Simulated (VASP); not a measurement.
# Zn (R-3m) in VASP: further runs

Zn is run at these levels: LDA; tasks: single point.

Program: VASP 6.6.1. These are calculated values, not measurements. Logs are shortened: lines on timing, memory, paths and dates and some standing lists are left out, and cuts for length are marked.

### Step 1. The cell of the first run

The structure is trigonal, space group R-3m (No. 166). The conventional cell has a = 3.796 Å, b = 3.796 Å, c = 3.457 Å, α = 90.00°, β = 90.00°, γ = 120.00°. Zn (site symmetry -3m) has 12 Zn at 2.48 to 3.18 Å within 3.3 Å.

### Step 2. Single point, LDA (14.38 Å³/atom)

INCAR reads:

```
PREC = Accurate
ENCUT = 520
EDIFF = 1E-7
ISMEAR = 0
SIGMA = 0.15
LREAL = False
LASPH = True
NELM = 80
ALGO = Fast
ISIF = 2
LWAVE = False
LCHARG = False
NBANDS = 12
```

KPOINTS reads:

```
Automatic mesh
0
Gamma
  22 22 22
```

POSCAR reads:

```
Zn
1.0
   -1.1242872253      1.5600435951      1.5600435951
    1.5600435951     -1.1242872253      1.5600435951
    1.5600435951      1.5600435951     -1.1242872253
Zn
1
Direct
    0.0000000000      0.0000000000      0.0000000000
```

Potentials or basis: VASP PAW LDA potentials, release 64 (Zn).

Launch:

```sh
> cat potpaw_LDA.64/Zn/POTCAR > POTCAR
> mpirun -np 1 vasp_std > vasp.out
```

OUTCAR:

```text
PREC = Accurate
   ENCUT = 520
   EDIFF = 1E-7
   ISMEAR = 0
   LREAL = False
   LASPH = True
   NELM = 80
   ISIF = 2

 ion  position               nearest neighbor table
   1  0.000  0.000  0.000-

  LATTYP: Found a trigonal (rhomboedric) cell.
 ALAT       =     2.4761853328
 COS(alpha) =    -0.1751837620

  Lattice vectors:

 A1 = (  -1.1242872253,   1.5600435951,   1.5600435951)
 A2 = (   1.5600435951,  -1.1242872253,   1.5600435951)
 A3 = (   1.5600435951,   1.5600435951,  -1.1242872253)

Analysis of symmetry for initial positions (statically):
=====================================================================
 Subroutine PRICEL returns:
 Original cell was already a primitive cell.

 Routine SETGRP: Setting up the symmetry group for a
 trigonal (rhombohedral) supercell.

 Subroutine GETGRP returns: Found 12 space group operations
 (whereof 12 operations were pure point group operations)
 out of a pool of 12 trial point group operations.

The static configuration has the point symmetry D_3d.

Analysis of symmetry for dynamics (positions and initial velocities):
=====================================================================
 Subroutine PRICEL returns:
 Original cell was already a primitive cell.

 Routine SETGRP: Setting up the symmetry group for a
 trigonal (rhombohedral) supercell.

 Subroutine GETGRP returns: Found 12 space group operations
 (whereof 12 operations were pure point group operations)
 out of a pool of 12 trial point group operations.

The dynamic configuration has the point symmetry D_3d.

 Subroutine INISYM returns: Found 12 space group operations
 (whereof 12 operations are pure point group operations),
 and found     1 'primitive' translations

----------------------------------------------------------------------------------------

                                     Primitive cell

  volume of cell :      14.3810

  direct lattice vectors                    reciprocal lattice vectors
    -1.124287225  1.560043595  1.560043595    -0.081337477  0.291194848  0.291194848
     1.560043595 -1.124287225  1.560043595     0.291194848 -0.081337477  0.291194848
     1.560043595  1.560043595 -1.124287225     0.291194848  0.291194848 -0.081337477

  length of vectors
     2.476185333  2.476185333  2.476185333     0.419767392  0.419767392  0.419767392

  position of ions in fractional coordinates (direct lattice)
     0.000000000  0.000000000  0.000000000

  ion indices of the primitive-cell ions
   primitive index   ion index
                 1           1

----------------------------------------------------------------------------------------

 KPOINTS: Automatic mesh

Automatic generation of k-mesh.
 Grid dimensions read from file:
 generate k-points for:   22   22   22

 Generating k-lattice:

  Cartesian coordinates                     Fractional coordinates (reciprocal lattice)
    -0.003697158  0.013236129  0.013236129     0.045454545  0.000000000  0.000000000
     0.013236129 -0.003697158  0.013236129     0.000000000  0.045454545  0.000000000
     0.013236129  0.013236129 -0.003697158     0.000000000  0.000000000  0.045454545

  Length of vectors
     0.019080336  0.019080336  0.019080336

  Shift w.r.t. Gamma in fractional coordinates (k-lattice)
     0.000000000  0.000000000  0.000000000

 Subroutine IBZKPT returns following result:
 ===========================================

 Found   1024 irreducible k-points:

 Following reciprocal coordinates:
            Coordinates               Weight
  0.000000  0.000000  0.000000      1.000000
  0.045455  0.000000 -0.000000      6.000000
  0.090909  0.000000 -0.000000      6.000000
  0.136364  0.000000  0.000000      6.000000
  0.181818  0.000000  0.000000      6.000000
  0.227273  0.000000  0.000000      6.000000
[... 16 lines left out ...]
  0.500000  0.045455 -0.000000     12.000000
 -0.454545  0.045455  0.000000     12.000000
 [... further k-points ...]
   k-points           NKPTS =   1024   k-points in BZ     NKDIM =   1024   number of bands    NBANDS=     12
   number of dos      NEDOS =    301   number of ions     NIONS =      1
   total plane-waves  NPLWV =   5832
   dimension x,y,z NGX =    18 NGY =   18 NGZ =   18
   dimension x,y,z NGXF=    36 NGYF=   36 NGZF=   36
   ions per type =               1
   NGX,Y,Z   is equivalent  to a cutoff of  12.08, 12.08, 12.08 a.u.
   NGXF,Y,Z  is equivalent  to a cutoff of  24.17, 24.17, 24.17 a.u.
 SYSTEM =  unknown system
   PREC   = accura    normal or accurate (medium, high low for compatibility)
   ISTART =      0    job   : 0-new  1-cont  2-samecut
   ICHARG =      2    charge: 1-file 2-atom 10-const
   ISPIN  =      1    spin polarized calculation?
   LNONCOLLINEAR =      F non collinear calculations
   LSORBIT =      F    spin-orbit coupling
   LASPH  =      T    aspherical Exc in radial PAW
   ENCUT  =  520.0 eV  38.22 Ry    6.18 a.u.   4.60  4.60  4.60*2*pi/ulx,y,z
   NELM   =     80;   NELMIN=  2; NELMDL= -5     # of ELM steps
   EDIFF  = 0.1E-06   stopping-criterion for ELM
   LREAL  =      F    real-space projection
   EDIFFG = 0.1E-05   stopping-criterion for IOM
   NSW    =      0    number of steps for IOM
   IBRION =     -1    ionic relax: 0-MD 1-quasi-New 2-CG
   NFREE  =      0    steps in history (QN), initial steepest desc. (CG)
   ISIF   =      2    stress and relaxation
   ISYM   =      2    0-nonsym 1-usesym 2-fastsym
   POTIM  = 0.5000    time-step for ionic-motion
   TEBEG  =    0.0;   TEEND  =   0.0 temperature during run
   PSTRESS=    0.0 pullay stress
   NELECT =      12.0000    total number of electrons
   NUPDOWN=      -1.0000    fix difference up-down
   EMIN   =  10.00;   EMAX   =-10.00  energy-range for DOS
   EFERMI =   0.00;   METHOD = LEGACY
   ISMEAR =     0;   SIGMA  =   0.15  broadening in eV -4-tet -1-fermi 0-gaus
   EFERMI_NEDOS =   21; number of points for ismear=-14 and -15
   IALGO  =     68    algorithm
   IMIX   =      4    mixing-type and parameters
     AMIX     =   0.40;   BMIX     =  1.00
     AMIX_MAG =   1.60;   BMIX_MAG =  1.00
  volume/ion in A,a.u.               =      14.38        97.05
  Fermi-wavevector in a.u.,A,eV,Ry     =   1.541247  2.912534 32.319851  2.375442
  Thomas-Fermi vector in A             =   2.647220
   LORBIT       =      0    0 simple, 1 ext, 2 COOP (PROOUT), +10 PAW based schemes
   GGA     = CA    functional components
   LHFCALC =     F    Hartree Fock is set to
   AEXX    =    0.0000 exact exchange contribution
   IVDW    =     0    specifies the selected vdW correction
   LEPSILON=     F    determine dielectric tensor
   LRPA    =     F    only Hartree local field effects (RPA)
 non-spin polarized calculation
 RMM-DIIS sequential band-by-band and
 Gauss-broadening in eV      SIGMA  =   0.15
  energy-cutoff  :      520.00
  volume of cell :       14.38
 maximum number of plane-waves:       397
   NGX =  9   NGY =  9   NGZ =  9

 number of electron      12.0000027 magnetization

 Free energy of the ion-electron system (eV)
  ---------------------------------------------------
  ext. energy  EPLUGINS =         0.00000000
  ---------------------------------------------------
  free energy    TOTEN  =        -1.64530730 eV

  energy without entropy =       -1.64199289  energy(sigma->0) =       -1.64365009

 E-fermi :   3.0401     XC(G=0): -12.1417

 val. band max:        3.0227769996   @ k =   0.5000   0.5000   0.1364
 cond. band min:       3.0552377074   @ k =   0.4545   0.4545   0.1364
 fundamental gap:      0.0324607078
 Fermi energy:         3.0401401383

 k-point     1 :       0.0000    0.0000    0.0000
  band No.  band energies     occupation
      1      -7.5759      2.00000
      2      -5.4337      2.00000
      3      -5.4337      2.00000
      4      -4.1132      2.00000
      5      -3.9953      2.00000
      6      -3.9953      2.00000
      7      17.9536      0.00000
      8      18.5542      0.00000
      9      18.5542      0.00000
     10      21.5071      0.00000
     11      21.5071      0.00000
     12      25.0410      0.00000

 k-point     2 :       0.0455    0.0000   -0.0000
  band No.  band energies     occupation
      1      -7.5198      2.00000
      2      -5.4319      2.00000
      3      -5.4195      2.00000
      4      -4.1165      2.00000
      5      -4.0019      2.00000
      6      -3.9982      2.00000
      7      17.2221      0.00000
      8      18.2218      0.00000
      9      18.5359      0.00000
     10      21.6267      0.00000
     11      22.3997      0.00000
     12      25.3817      0.00000

 k-point     3 :       0.0909    0.0000   -0.0000
  band No.  band energies     occupation
      1      -7.3533      2.00000
      2      -5.4268      2.00000
      3      -5.3763      2.00000
      4      -4.1275      2.00000
      5      -4.0211      2.00000
      6      -4.0049      2.00000
      7      15.3799      0.00000
      8      18.2254      0.00000
      9      18.4959      0.00000
     10      21.9702      0.00000
     11      23.5261      0.00000
     12      26.5841      0.00000
[... 286 lines left out ...]
 k-point    23 :       0.5000    0.0455   -0.0000
  band No.  band energies     occupation
      1      -5.5394      2.00000
      2      -5.3825      2.00000
      3      -4.2833      2.00000
      4      -4.2378      2.00000
      5      -3.9894      2.00000
      6      -0.4656      2.00000
      7       0.7493      2.00000
      8      18.5345      0.00000
      9      19.5058      0.00000
     10      22.9693      0.00000
     11      25.0192      0.00000
     12      29.5282      0.00000

 k-point    24 :      -0.4545    0.0455    0.0000
  band No.  band energies     occupation
      1      -5.5435      2.00000
      2      -5.3779      2.00000
      3      -4.2965      2.00000
      4      -4.2415      2.00000
      5      -3.9915      2.00000
      6      -1.3899      2.00000
      7       1.8375      2.00000
      8      19.0262      0.00000
      9      19.6213      0.00000
     10      22.8488      0.00000
     11      24.6947      0.00000
     12      28.1972      0.00000

 [... further k-points ...]
[... 5 lines left out ...]
  --------------------------------------------------------------------------------------
  -------------------------------------------------------------------------------------
  Total        0.5252885      0.5252885      0.5252885     -0.3245011     -0.3245011     -0.3245011
  in kB       58.5220291     58.5220291     58.5220291    -36.1524445    -36.1524445    -36.1524445
  external PRESSURE =      58.5220291 kB  Pullay stress =       0.0000000 kB

 VOLUME and BASIS-vectors are now :
 -----------------------------------------------------------------------------
  energy-cutoff  :      520.00
  volume of cell :       14.38
      direct lattice vectors                 reciprocal lattice vectors
    -1.124287225  1.560043595  1.560043595    -0.081337477  0.291194848  0.291194848
     1.560043595 -1.124287225  1.560043595     0.291194848 -0.081337477  0.291194848
     1.560043595  1.560043595 -1.124287225     0.291194848  0.291194848 -0.081337477

 POSITION                                       TOTAL-FORCE (eV/Angst)
 -----------------------------------------------------------------------------------
      0.00000      0.00000      0.00000        -0.000000      0.000000     -0.000000
 -----------------------------------------------------------------------------------
    total drift:                                0.000000     -0.000000      0.000000

  FREE ENERGIE OF THE ION-ELECTRON SYSTEM (eV)
  ---------------------------------------------------
  free  energy   TOTEN  =        -1.6453073007 eV

  energy  without entropy=       -1.6419928852  energy(sigma->0) =       -1.64365009
```

It took 76 s on 1 thread of AMD EPYC 9R45 (Zen 5), shared host; peak memory 0.22 GiB.

Results:

```
Free energy            : -1.6453 eV
Pressure               : 5.9 GPa
Band gap on the k mesh : zero (bands 6 and 7 overlap by 7.10 eV)
```

Levels at points of the mesh, in eV from the Fermi level:
| k point | band 3 | band 4 | band 5 | band 6 | band 7 | band 8 | band 9 | band 10 |
| --- | --- | --- | --- | --- | --- | --- | --- | --- |
| (0.00, 0.00, 0.00) | -8.47 | -7.15 | -7.04 | -7.04 | 14.91 | 15.51 | 15.51 | 18.47 |
| (0.50, 0.00, 0.00) | -7.29 | -7.27 | -7.02 | -3.54 | -2.37 | 16.22 | 16.56 | 19.40 |
| (0.50, 0.50, 0.00) | -7.39 | -7.24 | -6.64 | -0.69 | 2.47 | 4.59 | 9.30 | 20.24 |
| (0.50, 0.50, 0.50) | -7.78 | -6.65 | -6.65 | 4.73 | 4.73 | 7.21 | 10.10 | 10.27 |

Caveat: the cell stands under pressure.

### Step 3. Single point, LDA (14.38 Å³/atom)

INCAR reads:

```
PREC = Accurate ; ENCUT = 520
EDIFF = 1E-7 ; ISMEAR = 0
SIGMA = 0.15 ; LREAL = False
LASPH = True ; NELM = 100
ALGO = Fast ; ISIF = 2
LWAVE = False ; LCHARG = False
GGA = CA ; NBANDS = 12
```

KPOINTS is that of step 2.

POSCAR reads:

```
Zn
1.0
   -1.9394373044      1.5576697809      1.5576697809
    1.5576697809     -1.9394373044      1.5576697809
    1.5576697809      1.5576697809     -1.9394373044
Zn
1
Direct
    0.0000000000      0.0000000000      0.0000000000
```

Potentials or basis: VASP PAW LDA potentials, release 64 (Zn).

Launch:

```sh
> cat potpaw_LDA.64/Zn/POTCAR > POTCAR
> mpirun -np 1 vasp_std > vasp.out
```

OUTCAR:

```text
PREC = Accurate
   ENCUT = 520
   EDIFF = 1E-7
   ISMEAR = 0
   LREAL = False
   LASPH = True
   NELM = 100
   ISIF = 2
   GGA = CA

 ion  position               nearest neighbor table
   1  0.000  0.000  0.000-

  LATTYP: Found a trigonal (rhomboedric) cell.
 ALAT       =     2.9349765502
 COS(alpha) =    -0.4197392560

  Lattice vectors:

 A1 = (  -1.9394373044,   1.5576697809,   1.5576697809)
 A2 = (   1.5576697809,  -1.9394373044,   1.5576697809)
 A3 = (   1.5576697809,   1.5576697809,  -1.9394373044)

[... 531 lines left out ...]
      4      -4.3422      2.00000
      5      -3.8106      2.00000
      6       0.8252      2.00000
      7       9.1671      0.00000
      8      13.2161      0.00000
      9      15.1144      0.00000
     10      20.9306      0.00000
     11      21.7911      0.00000
     12      25.3855      0.00000

 [... further k-points ...]
[... 5 lines left out ...]
  --------------------------------------------------------------------------------------
  -------------------------------------------------------------------------------------
  Total        2.5992630      2.5992630      2.5992630      3.1504415      3.1504415      3.1504415
  in kB      289.5821080    289.5821080    289.5821080    350.9885272    350.9885272    350.9885272
  external PRESSURE =     289.5821080 kB  Pullay stress =       0.0000000 kB

 VOLUME and BASIS-vectors are now :
 -----------------------------------------------------------------------------
  energy-cutoff  :      520.00
  volume of cell :       14.38
      direct lattice vectors                 reciprocal lattice vectors
    -1.939437304  1.557669781  1.557669781     0.092836514  0.378787152  0.378787152
     1.557669781 -1.939437304  1.557669781     0.378787152  0.092836514  0.378787152
     1.557669781  1.557669781 -1.939437304     0.378787152  0.378787152  0.092836514

 POSITION                                       TOTAL-FORCE (eV/Angst)
 -----------------------------------------------------------------------------------
      0.00000      0.00000      0.00000         0.000000     -0.000000      0.000000
 -----------------------------------------------------------------------------------
    total drift:                               -0.000000     -0.000000      0.000000

  FREE ENERGIE OF THE ION-ELECTRON SYSTEM (eV)
  ---------------------------------------------------
  free  energy   TOTEN  =        -0.9916560643 eV

  energy  without entropy=       -0.9879702919  energy(sigma->0) =       -0.98981318
```

Run time: 2.9 min. Hardware: 1 thread of AMD EPYC 9R45 (Zen 5), shared host; peak memory 0.24 GiB.

Results:

| Property | Result |
| --- | --- |
| Free energy | -0.9917 eV |
| Pressure | 29.0 GPa |
| Band gap on the k mesh | zero (bands 6 and 7 overlap by 6.73 eV) |

Levels at points of the mesh, in eV from the Fermi level:
```
           k point  band 4  band 5  band 6  band 7  band 8  band 9
(0.00, 0.00, 0.00)   -7.86   -6.76   -6.76   12.15   12.15   16.25
(0.50, 0.00, 0.00)   -7.28   -6.59   -0.25    3.72   11.19   13.54
(0.50, 0.50, 0.00)   -6.75   -6.71   -3.68   -3.14    7.10   11.87
(0.50, 0.50, 0.50)   -7.23   -6.30    3.58    7.15    7.15   10.51
```

Caveat: the cell stands under pressure.

### Step 4. Single point, LDA (14.38 Å³/atom)

INCAR reads:

```
SYSTEM = Zn
PREC = Accurate
ENCUT = 520
EDIFF = 1E-6
ISMEAR = 0
SIGMA = 0.15
LREAL = .FALSE.
LASPH = .TRUE.
NELM = 80
ALGO = Fast
ISIF = 2
LWAVE = .FALSE.
LCHARG = .FALSE.
GGA = CA
NBANDS = 12
```

KPOINTS reads:

```
regular mesh
0
G
  22 22 22
  0 0 0
```

POSCAR reads:

```
Zn
1.0
   -0.7011943039      1.6506229153      1.6506229153
    1.6506229153     -0.7011943039      1.6506229153
    1.6506229153      1.6506229153     -0.7011943039
Zn
1
Direct
    0.0000000000      0.0000000000      0.0000000000
```

Launch:

```sh
> cat potpaw_LDA.64/Zn/POTCAR > POTCAR
> mpirun -np 1 vasp_std > vasp.out
```

Run time: 86 s. Hardware: 1 thread of AMD EPYC 9R45 (Zen 5), shared host; peak memory 0.22 GiB.

Results (log left out):

* Free energy: -1.5460 eV
* Pressure: 10.4 GPa
* Band gap on the k mesh: zero (bands 6 and 7 overlap by 7.38 eV)

Stress tensor (GPa, compression positive):
```
10.39  1.79  1.79
 1.79 10.39  1.79
 1.79  1.79 10.39
```

Levels at points of the mesh, in eV from the Fermi level:
```csv
k point,band 3,band 4,band 5,band 6,band 7,band 8,band 9,band 10
"(0.00, 0.00, 0.00)",-8.76,-7.05,-7.05,-7.03,14.26,14.26,14.44,17.55
"(0.50, 0.00, 0.00)",-7.55,-7.49,-7.00,-3.74,-2.67,19.04,19.07,21.92
"(0.50, 0.50, 0.00)",-7.45,-7.42,-6.65,0.61,2.16,3.78,7.13,23.14
"(0.50, 0.50, 0.50)",-8.35,-6.63,-6.63,4.62,7.33,7.33,9.84,12.06
```

Caveat: the cell stands under pressure.

### Step 5. Single point, LDA (14.38 Å³/atom)

INCAR reads:

```
PREC     = Accurate       # precision mode
ENCUT    = 520            # plane-wave cutoff, eV
EDIFF    = 1E-7           # SCF threshold, eV
ISMEAR   = 0              # smearing method
SIGMA    = 0.15           # smearing width, eV
LREAL    = F              # projectors in reciprocal space
LASPH    = T              # aspherical terms in the spheres
NELM     = 100            # most SCF steps
ALGO     = Fast           # electronic algorithm
ISIF     = 2              # what is computed and relaxed
LWAVE    = F              # write WAVECAR
LCHARG   = F              # write CHGCAR
NBANDS   = 12             # bands
```

KPOINTS reads:

```
Automatic mesh
0
Gamma
  22 22 22
```

POSCAR reads:

```
Zn
1.0
   -1.7347875725      1.5384994602      1.5384994602
    1.5384994602     -1.7347875725      1.5384994602
    1.5384994602      1.5384994602     -1.7347875725
Zn
1
Direct
    0.0000000000      0.0000000000      0.0000000000
```

Launch:

```sh
> cat potpaw_LDA.64/Zn/POTCAR > POTCAR
> mpirun -np 1 vasp_std > vasp.out
```

Wall time 2.8 min (1 thread of AMD EPYC 9R45 (Zen 5), shared host); peak memory 0.24 GiB.

Results (log left out):

```
Free energy            : -1.6966 eV
Pressure               : 2.7 GPa
Band gap on the k mesh : zero (bands 6 and 7 overlap by 5.67 eV)
```

Stress tensor (GPa, compression positive):
```
2.74 7.64 7.64
7.64 2.74 7.64
7.64 7.64 2.74
```

Levels at points of the mesh, in eV from the Fermi level:
| k point | band 2 | band 3 | band 4 | band 5 | band 6 | band 7 | band 8 | band 9 | band 10 | band 11 |
| --- | --- | --- | --- | --- | --- | --- | --- | --- | --- | --- |
| (0.00, 0.00, 0.00) | -8.46 | -7.76 | -7.76 | -7.14 | -7.14 | 16.00 | 16.00 | 18.64 | 20.04 | 20.04 |
| (0.50, 0.00, 0.00) | -8.15 | -7.43 | -7.36 | -6.80 | -1.76 | 1.10 | 11.01 | 12.96 | 15.66 | 17.05 |
| (0.50, 0.50, 0.00) | -8.38 | -7.15 | -7.12 | -6.97 | -3.34 | -2.05 | 9.60 | 14.07 | 19.05 | 23.09 |
| (0.50, 0.50, 0.50) | -8.57 | -7.17 | -7.17 | -6.66 | 3.62 | 5.38 | 5.38 | 8.86 | 9.48 | 9.48 |

### Step 6. Overview

| cell | further INCAR settings | gap on the mesh (eV) | pressure (GPa) |
| --- | --- | --- | --- |
| a = 2.476 Å, angles 100.1°, 1 atom | ALGO = Fast; EDIFF = 1e-07; NBANDS = 12 | none | 5.9 |
| a = 2.935 Å, angles 114.8°, 1 atom | ALGO = Fast; EDIFF = 1e-07; NBANDS = 12 | none | 29.0 |
| a = 2.437 Å, angles 86.0°, 1 atom | ALGO = Fast; EDIFF = 1e-06; NBANDS = 12 | none | 10.4 |
| a = 2.783 Å, angles 112.6°, 1 atom | ALGO = Fast; EDIFF = 1e-07; NBANDS = 12 | none | 2.7 |

Alike in all rows: task single point; level LDA; potentials or basis VASP PAW LDA potentials, release 64 (Zn); no spin polarisation; k mesh 22 × 22 × 22; cutoff (eV) 520; smearing gaussian 0.15 eV.

Caveats: the cell stands under pressure (at least some runs).

Total energies depend on the potentials used, so only differences within one code and one set of settings carry meaning.

The gap in the log of VASP goes by the Fermi energy; the results here count the filled bands.